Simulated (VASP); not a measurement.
# PtICl (P2/m) in VASP: single point with PBE

Aim: the single point of PtICl with PBE.

All numbers are computed with VASP 6.6.1; they aren't measurements. Logs are shortened: lines on timing, memory, paths and dates and some standing lists are left out, and cuts for length are marked.

### 1 The cell of the first run

It takes space group P2/m (No. 10, monoclinic). The conventional cell has a = 6.733 Å, b = 3.673 Å, c = 8.739 Å, α = 90.00°, β = 92.48°, γ = 90.00°. Pt (site symmetry 2/m) has 4 I at 2.59 Å within 3.4 Å. Within 3.1 Å of Pt (site symmetry 2/m) lie 4 Cl at 2.36 Å. Within 3.4 Å of I (site symmetry m) lie 2 Pt at 2.59 Å. Within 3.1 Å of Cl (site symmetry m) lie 2 Pt at 2.36 Å and 1 Cl at 2.98 Å.

The cell was generated, and may not be a known phase.

### 2 Single point, PBE

File INCAR:

```
SYSTEM = PtICl
PREC = Accurate ; ENCUT = 500
EDIFF = 1E-6 ; ISMEAR = 0
SIGMA = 0.15 ; LREAL = .FALSE.
LASPH = .TRUE. ; NELM = 120
ALGO = Normal ; ISIF = 2
LWAVE = .FALSE. ; LCHARG = .FALSE.
GGA = PE ; NBANDS = 33
GGA_COMPAT = .FALSE.
```

File KPOINTS:

```
Automatic mesh
0
G
  2 3 2
  0 0 0
```

File POSCAR:

```
PtICl
1.0
    6.7296662091      0.0000000000      0.2231527445
    0.0000000000      3.6733556257      0.0000000000
    0.0885976573      0.0000000000      8.7382678386
Pt I Cl
2 2 2
Direct
    0.5000000000      0.5000000000      0.5000000000
    0.0000000000      0.0000000000      0.0000000000
    0.6756957889      0.0000000000      0.6540948219
    0.3243042111      0.0000000000      0.3459051781
    0.1742599807      0.5000000000      0.8892945128
    0.8257400193      0.5000000000      0.1107054872
```

Potentials or basis: VASP PAW PBE potentials, release 64 (Pt, I, Cl).

Run with:

```sh
cat potpaw_PBE.64/Pt/POTCAR potpaw_PBE.64/I/POTCAR potpaw_PBE.64/Cl/POTCAR > POTCAR
mpirun -np 1 vasp_std > vasp.out
```

OUTCAR:

```text
SYSTEM = PtICl
   PREC = Accurate
   ENCUT = 500
   EDIFF = 1E-6
   ISMEAR = 0
   LREAL = .FALSE.
   LASPH = .TRUE.
   NELM = 120
   ISIF = 2
   GGA = PE

 ion  position               nearest neighbor table
   1  0.500  0.500  0.500-   3 2.59   4 2.59   3 2.59   4 2.59
   2  0.000  0.000  0.000-   5 2.36   6 2.36   5 2.36   6 2.36
   3  0.676  0.000  0.654-   1 2.59   1 2.59
   4  0.324  0.000  0.346-   1 2.59   1 2.59
   5  0.174  0.500  0.889-   2 2.36   2 2.36
   6  0.826  0.500  0.111-   2 2.36   2 2.36

  LATTYP: Found a simple monoclinic cell.
 ALAT       =     6.7333650156
 B/A-ratio  =     0.5455452983
 C/A-ratio  =     1.2978231470
 COS(beta)  =    -0.0432725881

  Lattice vectors:

 A1 = (   6.7296662091,   0.0000000000,   0.2231527445)
 A2 = (   0.0000000000,  -3.6733556257,   0.0000000000)
 A3 = (  -0.0885976573,   0.0000000000,  -8.7382678386)

Analysis of symmetry for initial positions (statically):
=====================================================================
 Subroutine PRICEL returns:
 Original cell was already a primitive cell.

 Routine SETGRP: Setting up the symmetry group for a
 simple monoclinic supercell.

 Subroutine GETGRP returns: Found  4 space group operations
 (whereof  4 operations were pure point group operations)
 out of a pool of  4 trial point group operations.

The static configuration has the point symmetry C_2h.

Analysis of symmetry for dynamics (positions and initial velocities):
=====================================================================
 Subroutine PRICEL returns:
 Original cell was already a primitive cell.

 Routine SETGRP: Setting up the symmetry group for a
 simple monoclinic supercell.

 Subroutine GETGRP returns: Found  4 space group operations
 (whereof  4 operations were pure point group operations)
 out of a pool of  4 trial point group operations.

The dynamic configuration has the point symmetry C_2h.

 Subroutine INISYM returns: Found  4 space group operations
 (whereof  4 operations are pure point group operations),
 and found     1 'primitive' translations

----------------------------------------------------------------------------------------

                                     Primitive cell

  volume of cell :     215.9414

  direct lattice vectors                    reciprocal lattice vectors
     6.729666209  0.000000000  0.223152744     0.148645756  0.000000000 -0.001507125
     0.000000000  3.673355626  0.000000000     0.000000000  0.272230653  0.000000000
     0.088597657  0.000000000  8.738267839    -0.003796028  0.000000000  0.114477645

  length of vectors
     6.733365016  3.673355626  8.738716975     0.148653396  0.272230653  0.114540565

  position of ions in fractional coordinates (direct lattice)
     0.500000000  0.500000000  0.500000000
     0.000000000  0.000000000  0.000000000
     0.675695789  0.000000000  0.654094822
     0.324304211  0.000000000  0.345905178
     0.174259981  0.500000000  0.889294513
     0.825740019  0.500000000  0.110705487

  ion indices of the primitive-cell ions
   primitive index   ion index
                 1           1
                 2           2
                 3           3
                 4           4
                 5           5
                 6           6

----------------------------------------------------------------------------------------

 KPOINTS: Automatic mesh

Automatic generation of k-mesh.
 Grid dimensions read from file:
 generate k-points for:    2    3    2

 Generating k-lattice:

  Cartesian coordinates                     Fractional coordinates (reciprocal lattice)
     0.074322878  0.000000000 -0.000753563     0.500000000  0.000000000  0.000000000
     0.000000000  0.090743551  0.000000000     0.000000000  0.333333333  0.000000000
    -0.001898014  0.000000000  0.057238822     0.000000000  0.000000000  0.500000000

  Length of vectors
     0.074326698  0.090743551  0.057270282

  Shift w.r.t. Gamma in fractional coordinates (k-lattice)
     0.000000000  0.000000000  0.000000000

 Subroutine IBZKPT returns following result:
 ===========================================

 Found      8 irreducible k-points:

 Following reciprocal coordinates:
            Coordinates               Weight
  0.000000  0.000000  0.000000      1.000000
  0.500000  0.000000 -0.000000      1.000000
  0.000000  0.333333  0.000000      2.000000
  0.500000  0.333333 -0.000000      2.000000
  0.000000  0.000000  0.500000      1.000000
  0.500000  0.000000  0.500000      1.000000
  0.000000  0.333333  0.500000      2.000000
  0.500000  0.333333  0.500000      2.000000
   k-points           NKPTS =      8   k-points in BZ     NKDIM =      8   number of bands    NBANDS=     33
   number of dos      NEDOS =    301   number of ions     NIONS =      6
   total plane-waves  NPLWV =  89600
   dimension x,y,z NGX =    50 NGY =   28 NGZ =   64
   dimension x,y,z NGXF=   100 NGYF=   56 NGZF=  128
   ions per type =               2   2   2
   NGX,Y,Z   is equivalent  to a cutoff of  12.34, 12.67, 12.18 a.u.
   NGXF,Y,Z  is equivalent  to a cutoff of  24.69, 25.34, 24.35 a.u.
 SYSTEM =  PtICl
   PREC   = accura    normal or accurate (medium, high low for compatibility)
   ISTART =      0    job   : 0-new  1-cont  2-samecut
   ICHARG =      2    charge: 1-file 2-atom 10-const
   ISPIN  =      1    spin polarized calculation?
   LNONCOLLINEAR =      F non collinear calculations
   LSORBIT =      F    spin-orbit coupling
   LASPH  =      T    aspherical Exc in radial PAW
   ENCUT  =  500.0 eV  36.75 Ry    6.06 a.u.  12.28  6.70 15.93*2*pi/ulx,y,z
   NELM   =    120;   NELMIN=  2; NELMDL= -5     # of ELM steps
   EDIFF  = 0.1E-05   stopping-criterion for ELM
   LREAL  =      F    real-space projection
   EDIFFG = 0.1E-04   stopping-criterion for IOM
   NSW    =      0    number of steps for IOM
   IBRION =     -1    ionic relax: 0-MD 1-quasi-New 2-CG
   NFREE  =      0    steps in history (QN), initial steepest desc. (CG)
   ISIF   =      2    stress and relaxation
   ISYM   =      2    0-nonsym 1-usesym 2-fastsym
   POTIM  = 0.5000    time-step for ionic-motion
   TEBEG  =    0.0;   TEEND  =   0.0 temperature during run
   PSTRESS=    0.0 pullay stress
   NELECT =      48.0000    total number of electrons
   NUPDOWN=      -1.0000    fix difference up-down
   EMIN   =  10.00;   EMAX   =-10.00  energy-range for DOS
   EFERMI =   0.00;   METHOD = LEGACY
   ISMEAR =     0;   SIGMA  =   0.15  broadening in eV -4-tet -1-fermi 0-gaus
   EFERMI_NEDOS =   21; number of points for ismear=-14 and -15
   IALGO  =     38    algorithm
   IMIX   =      4    mixing-type and parameters
     AMIX     =   0.40;   BMIX     =  1.00
     AMIX_MAG =   1.60;   BMIX_MAG =  1.00
  volume/ion in A,a.u.               =      35.99       242.87
  Fermi-wavevector in a.u.,A,eV,Ry     =   0.991692  1.874025 13.380680  0.983452
  Thomas-Fermi vector in A             =   2.123451
   LORBIT       =      0    0 simple, 1 ext, 2 COOP (PROOUT), +10 PAW based schemes
   GGA     = PE    functional components
   LHFCALC =     F    Hartree Fock is set to
   AEXX    =    0.0000 exact exchange contribution
   IVDW    =     0    specifies the selected vdW correction
   LEPSILON=     F    determine dielectric tensor
   LRPA    =     F    only Hartree local field effects (RPA)
 non-spin polarized calculation
 Gauss-broadening in eV      SIGMA  =   0.15
  energy-cutoff  :      500.00
  volume of cell :      215.94
 maximum number of plane-waves:      5512
 NGX is ok and might be reduce to    50
   NGX = 25   NGY = 13   NGZ = 31

 number of electron      47.9999993 magnetization

 Free energy of the ion-electron system (eV)
  ---------------------------------------------------
  ext. energy  EPLUGINS =         0.00000000
  ---------------------------------------------------
  free energy    TOTEN  =       -20.20721792 eV

  energy without entropy =      -20.20471576  energy(sigma->0) =      -20.20596684

 E-fermi :   2.1112     XC(G=0):  -7.6962

 val. band max:        1.8893831202   @ k =   0.5000   0.0000   0.5000
 cond. band min:       2.3869749248   @ k =   0.0000   0.3333   0.0000
 fundamental gap:      0.4975918046
 Fermi energy:         2.1111785242

 k-point     1 :       0.0000    0.0000    0.0000
  band No.  band energies     occupation
      1     -14.7785      2.00000
      2     -13.8456      2.00000
      3     -11.6334      2.00000
      4     -10.8535      2.00000
      5      -4.8167      2.00000
      6      -4.7766      2.00000
[... 25 lines left out ...]
     32       8.2531      0.00000
     33       8.5332      0.00000

 k-point     2 :       0.5000    0.0000   -0.0000
  band No.  band energies     occupation
      1     -14.7746      2.00000
      2     -13.8499      2.00000
      3     -11.6244      2.00000
      4     -10.8671      2.00000
      5      -4.8055      2.00000
      6      -4.7776      2.00000
[... 25 lines left out ...]
     32       8.5285      0.00000
     33       8.5615      0.00000

 k-point     3 :       0.0000    0.3333    0.0000
  band No.  band energies     occupation
      1     -14.3614      2.00000
      2     -13.9867      2.00000
      3     -10.9557      2.00000
      4     -10.7375      2.00000
      5      -4.6738      2.00000
      6      -3.9702      2.00000
[... 25 lines left out ...]
     32       8.6438      0.00000
     33       9.0316      0.00000

 k-point     4 :       0.5000    0.3333   -0.0000
  band No.  band energies     occupation
      1     -14.3581      2.00000
      2     -13.9900      2.00000
      3     -10.9453      2.00000
      4     -10.7482      2.00000
      5      -4.6667      2.00000
      6      -3.9832      2.00000
[... 25 lines left out ...]
     32       8.7686      0.00000
     33       9.2021      0.00000

 k-point     5 :       0.0000    0.0000    0.5000
  band No.  band energies     occupation
      1     -14.7782      2.00000
      2     -13.8460      2.00000
      3     -11.6339      2.00000
      4     -10.8532      2.00000
      5      -4.8147      2.00000
      6      -4.7766      2.00000
[... 25 lines left out ...]
     32       8.4609      0.00000
     33       8.8566      0.00000

 k-point     6 :       0.5000    0.0000    0.5000
  band No.  band energies     occupation
      1     -14.7746      2.00000
      2     -13.8497      2.00000
      3     -11.6251      2.00000
      4     -10.8671      2.00000
      5      -4.8037      2.00000
      6      -4.7777      2.00000
[... 25 lines left out ...]
     32       7.7979      0.00000
     33       8.4531      0.00000

 k-point     7 :       0.0000    0.3333    0.5000
  band No.  band energies     occupation
      1     -14.3612      2.00000
      2     -13.9868      2.00000
      3     -10.9551      2.00000
      4     -10.7384      2.00000
      5      -4.6702      2.00000
      6      -3.9695      2.00000
[... 25 lines left out ...]
     32       8.1963      0.00000
     33       9.1604      0.00000

 k-point     8 :       0.5000    0.3333    0.5000
  band No.  band energies     occupation
      1     -14.3581      2.00000
      2     -13.9899      2.00000
      3     -10.9456      2.00000
      4     -10.7480      2.00000
      5      -4.6673      2.00000
      6      -3.9838      2.00000
[... 25 lines left out ...]
     32       8.9979      0.00000
     33       9.0423      0.00000

------------------------ aborting loop because EDIFF is reached ----------------------------------------

  FORCE on cell =-STRESS in cart. coord.  units (eV):
  Direction    XX          YY          ZZ          XY          YZ          ZX
  --------------------------------------------------------------------------------------
  -------------------------------------------------------------------------------------
  Total        0.0897233     -0.7236655      0.2148803      0.0000000      0.0000000      0.2662565
  in kB        0.6657025     -5.3692375      1.5943051      0.0000000      0.0000000      1.9754905
  external PRESSURE =      -1.0364100 kB  Pullay stress =       0.0000000 kB

 VOLUME and BASIS-vectors are now :
 -----------------------------------------------------------------------------
  energy-cutoff  :      500.00
  volume of cell :      215.94
      direct lattice vectors                 reciprocal lattice vectors
     6.729666209  0.000000000  0.223152744     0.148645756  0.000000000 -0.001507125
     0.000000000  3.673355626  0.000000000     0.000000000  0.272230653  0.000000000
     0.088597657  0.000000000  8.738267839    -0.003796028  0.000000000  0.114477645

 POSITION                                       TOTAL-FORCE (eV/Angst)
 -----------------------------------------------------------------------------------
      3.40913      1.83668      4.48071         0.000000      0.000000      0.000000
      0.00000      0.00000      0.00000         0.000000      0.000000      0.000000
      4.60516      0.00000      5.86644         0.017923      0.000000      0.022605
      2.21311      0.00000      3.09498        -0.017923      0.000000     -0.022605
      1.25150      1.83668      7.80978        -0.055054     -0.000000      0.044303
      5.56676      1.83668      1.15164         0.055054      0.000000     -0.044303
 -----------------------------------------------------------------------------------
    total drift:                                0.000000      0.000000     -0.000000

  FREE ENERGIE OF THE ION-ELECTRON SYSTEM (eV)
  ---------------------------------------------------
  free  energy   TOTEN  =       -20.2072179185 eV

  energy  without entropy=      -20.2047157574  energy(sigma->0) =      -20.20596684
```

It took 56 s on 1 thread of Intel Xeon (Emerald Rapids), shared host; peak memory 0.3 GiB.

Results:

| Property | Result |
| --- | --- |
| Free energy | -20.2072 eV |
| Pressure | -0.1 GPa |
| Largest force | 0.071 eV/Å |
| Band gap on the k mesh | 0.50 eV (least direct gap 0.86 eV) |

Forces in eV/Å, atoms in the order of the input:
```
Pt   0.000  0.000  0.000
Pt   0.000  0.000  0.000
I    0.018  0.000  0.023
I   -0.018  0.000 -0.023
Cl  -0.055  0.000  0.044
Cl   0.055  0.000 -0.044
```

Stress tensor (GPa, compression positive):
```
 0.07  0.00  0.20
 0.00 -0.54  0.00
 0.20  0.00  0.16
```

Caveat: the k points lie up to 0.57 Å⁻¹ apart; spin-orbit coupling is left out, which moves the levels of the heavy elements. A k mesh can miss the band edges.
